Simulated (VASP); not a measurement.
# BiAs4Se (P4/mmm) in VASP: further runs

BiAs4Se is run at these levels: PBE; tasks: single point, relaxation of cell and atoms.

Program: VASP 6.6.1. These are calculated values, not measurements. Logs are shortened: lines on timing, memory, paths and dates and some standing lists are left out, and cuts for length are marked.

## (1) The cell of the first run

Symmetry: P4/mmm, No. 123, tetragonal system. The conventional cell has a = 4.457 Å, b = 4.457 Å, c = 6.452 Å, α = 90.00°, β = 90.00°, γ = 90.00°. Within 3.5 Å of Bi (site symmetry 4/mmm) lie 8 As at 2.68 Å. Within 3.5 Å of As (site symmetry 2mm) lie 2 Bi at 2.68 Å and 2 Se at 2.82 Å and 6 As at 2.98 to 3.47 Å. Within 3.7 Å of Se (site symmetry 4/mmm) lie 8 As at 2.82 Å.

The cell was generated, and may not be a known phase.

## (2) Single point, PBE

Contents of INCAR:

```
  PREC = Accurate
  ENCUT = 520
  EDIFF = 1E-7
  ISMEAR = 0
  SIGMA = 0.1
  LREAL = False
  LASPH = True
  NELM = 80
  ALGO = Normal
  ISIF = 2
  LWAVE = False
  LCHARG = False
  GGA = PE
  NBANDS = 30
```

Contents of KPOINTS:

```
Automatic mesh
0
Gamma
  4 4 4
```

Contents of POSCAR:

```
BiAs4Se
1.0
    4.4566366700      0.0000000000      0.0000000000
    0.0000000000      4.4566366700      0.0000000000
    0.0000000000      0.0000000000      6.4517962400
Bi As Se
1 4 1
Direct
    0.5000000000      0.5000000000      0.5000000000
    0.5000000000      0.0000000000      0.7312811000
    0.0000000000      0.5000000000      0.2687189000
    0.5000000000      0.0000000000      0.2687189000
    0.0000000000      0.5000000000      0.7312811000
    0.0000000000      0.0000000000      0.0000000000
```

Potentials or basis: VASP PAW PBE potentials, release 64 (Bi_d, As, Se).

Command:

```console
cat potpaw_PBE.64/Bi_d/POTCAR potpaw_PBE.64/As/POTCAR potpaw_PBE.64/Se/POTCAR > POTCAR
mpirun -np 1 vasp_std > vasp.out
```

OUTCAR:

```text
PREC = Accurate
   ENCUT = 520
   EDIFF = 1E-7
   ISMEAR = 0
   LREAL = False
   LASPH = True
   NELM = 80
   ISIF = 2
   GGA = PE

 ion  position               nearest neighbor table
   1  0.500  0.500  0.500-   2 2.68   3 2.68   4 2.68   5 2.68   2 2.68   4 2.68   3 2.68   5 2.68

   2  0.500  0.000  0.731-   1 2.68   1 2.68   6 2.82   6 2.82
   3  0.000  0.500  0.269-   1 2.68   1 2.68   6 2.82   6 2.82
   4  0.500  0.000  0.269-   1 2.68   1 2.68   6 2.82   6 2.82
   5  0.000  0.500  0.731-   1 2.68   1 2.68   6 2.82   6 2.82
   6  0.000  0.000  0.000-   2 2.82   3 2.82   4 2.82   5 2.82   3 2.82   5 2.82   2 2.82   4 2.82

  LATTYP: Found a simple tetragonal cell.
 ALAT       =     4.4566366700
 C/A-ratio  =     1.4476827971

  Lattice vectors:

 A1 = (   4.4566366700,   0.0000000000,   0.0000000000)
 A2 = (   0.0000000000,   4.4566366700,   0.0000000000)
 A3 = (   0.0000000000,   0.0000000000,   6.4517962400)

Analysis of symmetry for initial positions (statically):
=====================================================================
 Subroutine PRICEL returns:
 Original cell was already a primitive cell.

 Routine SETGRP: Setting up the symmetry group for a
 simple tetragonal supercell.

 Subroutine GETGRP returns: Found 16 space group operations
 (whereof 16 operations were pure point group operations)
 out of a pool of 16 trial point group operations.

The static configuration has the point symmetry D_4h.

Analysis of symmetry for dynamics (positions and initial velocities):
=====================================================================
 Subroutine PRICEL returns:
 Original cell was already a primitive cell.

 Routine SETGRP: Setting up the symmetry group for a
 simple tetragonal supercell.

 Subroutine GETGRP returns: Found 16 space group operations
 (whereof 16 operations were pure point group operations)
 out of a pool of 16 trial point group operations.

The dynamic configuration has the point symmetry D_4h.

 Subroutine INISYM returns: Found 16 space group operations
 (whereof 16 operations are pure point group operations),
 and found     1 'primitive' translations

----------------------------------------------------------------------------------------

                                     Primitive cell

  volume of cell :     128.1431

  direct lattice vectors                    reciprocal lattice vectors
     4.456636670  0.000000000  0.000000000     0.224384457  0.000000000  0.000000000
     0.000000000  4.456636670  0.000000000     0.000000000  0.224384457  0.000000000
     0.000000000  0.000000000  6.451796240     0.000000000  0.000000000  0.154995595

  length of vectors
     4.456636670  4.456636670  6.451796240     0.224384457  0.224384457  0.154995595

  position of ions in fractional coordinates (direct lattice)
     0.500000000  0.500000000  0.500000000
     0.500000000  0.000000000  0.731281100
     0.000000000  0.500000000  0.268718900
     0.500000000  0.000000000  0.268718900
     0.000000000  0.500000000  0.731281100
     0.000000000  0.000000000  0.000000000

  ion indices of the primitive-cell ions
   primitive index   ion index
                 1           1
                 2           2
                 3           3
                 4           4
                 5           5
                 6           6

----------------------------------------------------------------------------------------

 KPOINTS: Automatic mesh

Automatic generation of k-mesh.
 Grid dimensions read from file:
 generate k-points for:    4    4    4

 Generating k-lattice:

  Cartesian coordinates                     Fractional coordinates (reciprocal lattice)
     0.056096114  0.000000000  0.000000000     0.250000000  0.000000000  0.000000000
     0.000000000  0.056096114  0.000000000     0.000000000  0.250000000  0.000000000
     0.000000000  0.000000000  0.038748899     0.000000000  0.000000000  0.250000000

  Length of vectors
     0.056096114  0.056096114  0.038748899

  Shift w.r.t. Gamma in fractional coordinates (k-lattice)
     0.000000000  0.000000000  0.000000000

 Subroutine IBZKPT returns following result:
 ===========================================

 Found     18 irreducible k-points:

 Following reciprocal coordinates:
            Coordinates               Weight
  0.000000  0.000000  0.000000      1.000000
  0.250000  0.000000  0.000000      4.000000
  0.500000  0.000000  0.000000      2.000000
  0.250000  0.250000  0.000000      4.000000
  0.500000  0.250000  0.000000      4.000000
  0.500000  0.500000  0.000000      1.000000
[... 10 lines left out ...]
  0.500000  0.250000  0.500000      4.000000
  0.500000  0.500000  0.500000      1.000000
   k-points           NKPTS =     18   k-points in BZ     NKDIM =     18   number of bands    NBANDS=     30
   number of dos      NEDOS =    301   number of ions     NIONS =      6
   total plane-waves  NPLWV =  62208
   dimension x,y,z NGX =    36 NGY =   36 NGZ =   48
   dimension x,y,z NGXF=    72 NGYF=   72 NGZF=   96
   ions per type =               1   4   1
   NGX,Y,Z   is equivalent  to a cutoff of  13.43, 13.43, 12.37 a.u.
   NGXF,Y,Z  is equivalent  to a cutoff of  26.86, 26.86, 24.74 a.u.
 SYSTEM =  unknown system
   PREC   = accura    normal or accurate (medium, high low for compatibility)
   ISTART =      0    job   : 0-new  1-cont  2-samecut
   ICHARG =      2    charge: 1-file 2-atom 10-const
   ISPIN  =      1    spin polarized calculation?
   LNONCOLLINEAR =      F non collinear calculations
   LSORBIT =      F    spin-orbit coupling
   LASPH  =      T    aspherical Exc in radial PAW
   ENCUT  =  520.0 eV  38.22 Ry    6.18 a.u.   8.29  8.29 12.00*2*pi/ulx,y,z
   NELM   =     80;   NELMIN=  2; NELMDL= -5     # of ELM steps
   EDIFF  = 0.1E-06   stopping-criterion for ELM
   LREAL  =      F    real-space projection
   EDIFFG = 0.1E-05   stopping-criterion for IOM
   NSW    =      0    number of steps for IOM
   IBRION =     -1    ionic relax: 0-MD 1-quasi-New 2-CG
   NFREE  =      0    steps in history (QN), initial steepest desc. (CG)
   ISIF   =      2    stress and relaxation
   ISYM   =      2    0-nonsym 1-usesym 2-fastsym
   POTIM  = 0.5000    time-step for ionic-motion
   TEBEG  =    0.0;   TEEND  =   0.0 temperature during run
   PSTRESS=    0.0 pullay stress
   NELECT =      41.0000    total number of electrons
   NUPDOWN=      -1.0000    fix difference up-down
   EMIN   =  10.00;   EMAX   =-10.00  energy-range for DOS
   EFERMI =   0.00;   METHOD = LEGACY
   ISMEAR =     0;   SIGMA  =   0.10  broadening in eV -4-tet -1-fermi 0-gaus
   EFERMI_NEDOS =   21; number of points for ismear=-14 and -15
   IALGO  =     38    algorithm
   IMIX   =      4    mixing-type and parameters
     AMIX     =   0.40;   BMIX     =  1.00
     AMIX_MAG =   1.60;   BMIX_MAG =  1.00
  volume/ion in A,a.u.               =      21.36       144.13
  Fermi-wavevector in a.u.,A,eV,Ry     =   1.119707  2.115940 17.058221  1.253744
  Thomas-Fermi vector in A             =   2.256348
   LORBIT       =      0    0 simple, 1 ext, 2 COOP (PROOUT), +10 PAW based schemes
   GGA     = PE    functional components
   LHFCALC =     F    Hartree Fock is set to
   AEXX    =    0.0000 exact exchange contribution
   IVDW    =     0    specifies the selected vdW correction
   LEPSILON=     F    determine dielectric tensor
   LRPA    =     F    only Hartree local field effects (RPA)
 non-spin polarized calculation
 Gauss-broadening in eV      SIGMA  =   0.10
  energy-cutoff  :      520.00
  volume of cell :      128.14
 maximum number of plane-waves:      3488
 NGX is ok and might be reduce to    36

 number of electron      40.9999995 magnetization

 Free energy of the ion-electron system (eV)
  ---------------------------------------------------
  ext. energy  EPLUGINS =         0.00000000
  ---------------------------------------------------
  free energy    TOTEN  =       -20.36846922 eV

  energy without entropy =      -20.34503202  energy(sigma->0) =      -20.35675062

 E-fermi :   6.7524     XC(G=0): -10.3508

 val. band max:        6.7334061726   @ k =   0.0000   0.0000   0.5000
 cond. band min:       6.7765099031   @ k =   0.5000   0.2500   0.2500
 fundamental gap:      0.0431037305
 Fermi energy:         6.7523800313

 k-point     1 :       0.0000    0.0000    0.0000
  band No.  band energies     occupation
      1     -16.7661      2.00000
      2     -16.7032      2.00000
      3     -16.7032      2.00000
      4     -16.6239      2.00000
      5     -16.6213      2.00000
      6      -9.3212      2.00000
[... 22 lines left out ...]
     29      11.0699      0.00000
     30      11.4009      0.00000

 k-point     2 :       0.2500    0.0000    0.0000
  band No.  band energies     occupation
      1     -16.7517      2.00000
      2     -16.7137      2.00000
      3     -16.7027      2.00000
      4     -16.6238      2.00000
      5     -16.6206      2.00000
      6      -8.9266      2.00000
[... 22 lines left out ...]
     29      11.3369      0.00000
     30      12.5459      0.00000

 k-point     3 :       0.5000    0.0000    0.0000
  band No.  band energies     occupation
      1     -16.7381      2.00000
      2     -16.7241      2.00000
      3     -16.7021      2.00000
      4     -16.6264      2.00000
      5     -16.6166      2.00000
      6      -7.9580      2.00000
[... 22 lines left out ...]
     29      12.4047      0.00000
     30      12.4500      0.00000

 k-point     4 :       0.2500    0.2500    0.0000
  band No.  band energies     occupation
      1     -16.7363      2.00000
      2     -16.7132      2.00000
      3     -16.7129      2.00000
      4     -16.6266      2.00000
      5     -16.6181      2.00000
      6      -8.5388      2.00000
[... 418 lines left out ...]
     29      12.2248      0.00000
     30      12.4782      0.00000

 k-point    17 :       0.5000    0.2500    0.5000
  band No.  band energies     occupation
      1     -16.7236      2.00000
      2     -16.7215      2.00000
      3     -16.7125      2.00000
      4     -16.6293      2.00000
      5     -16.6148      2.00000
      6      -7.5689      2.00000
[... 22 lines left out ...]
     29      11.8649      0.00000
     30      13.5112      0.00000

 k-point    18 :       0.5000    0.5000    0.5000
  band No.  band energies     occupation
      1     -16.7229      2.00000
      2     -16.7229      2.00000
      3     -16.7056      2.00000
      4     -16.6321      2.00000
      5     -16.6124      2.00000
      6      -7.2841      2.00000
[... 22 lines left out ...]
     29      11.5887      0.00000
     30      14.1477      0.00000

------------------------ aborting loop because EDIFF is reached ----------------------------------------

  FORCE on cell =-STRESS in cart. coord.  units (eV):
  Direction    XX          YY          ZZ          XY          YZ          ZX
  --------------------------------------------------------------------------------------
  -------------------------------------------------------------------------------------
  Total       17.3951317     17.3951317     13.8240367      0.0000000      0.0000000      0.0000000
  in kB      217.4919577    217.4919577    172.8424279      0.0000000      0.0000000      0.0000000
  external PRESSURE =     202.6087811 kB  Pullay stress =       0.0000000 kB

 VOLUME and BASIS-vectors are now :
 -----------------------------------------------------------------------------
  energy-cutoff  :      520.00
  volume of cell :      128.14
      direct lattice vectors                 reciprocal lattice vectors
     4.456636670  0.000000000  0.000000000     0.224384457  0.000000000  0.000000000
     0.000000000  4.456636670  0.000000000     0.000000000  0.224384457  0.000000000
     0.000000000  0.000000000  6.451796240     0.000000000  0.000000000  0.154995595

 POSITION                                       TOTAL-FORCE (eV/Angst)
 -----------------------------------------------------------------------------------
      2.22832      2.22832      3.22590         0.000000      0.000000      0.000000
      2.22832      0.00000      4.71808        -0.000000      0.000000      1.663102
      0.00000      2.22832      1.73372         0.000000      0.000000     -1.663102
      2.22832      0.00000      1.73372         0.000000     -0.000000     -1.663102
      0.00000      2.22832      4.71808         0.000000      0.000000      1.663102
      0.00000      0.00000      0.00000         0.000000      0.000000      0.000000
 -----------------------------------------------------------------------------------
    total drift:                                0.000000      0.000000      0.000000

  FREE ENERGIE OF THE ION-ELECTRON SYSTEM (eV)
  ---------------------------------------------------
  free  energy   TOTEN  =       -20.3684692226 eV

  energy  without entropy=      -20.3450320232  energy(sigma->0) =      -20.35675062
```

Wall time 2 min (1 thread of Oxide Virtual Turin-like, shared host); peak memory 0.23 GiB.

What came out:

```yaml
Free_energy: -20.3685 eV
Pressure: 20.3 GPa
Largest_force: 1.663 eV/Å
Band_gap_on_the_k_mesh: zero (an odd number of electrons rules out a gap without spin polarisation)
```

Forces on the atoms (eV/Å):
```
Bi   0.000  0.000  0.000
As   0.000  0.000  1.663
As   0.000  0.000 -1.663
As   0.000  0.000 -1.663
As   0.000  0.000  1.663
Se   0.000  0.000  0.000
```

Caveat: the cell stands under pressure; spin-orbit coupling is left out, which moves the levels of the heavy elements; an odd number of electrons without spin polarisation forces a metal; a magnetic or distorted state may lie lower.

(Continued in part 2 of 2.)

The gap in the log of VASP goes by the Fermi energy; the results here count the filled bands.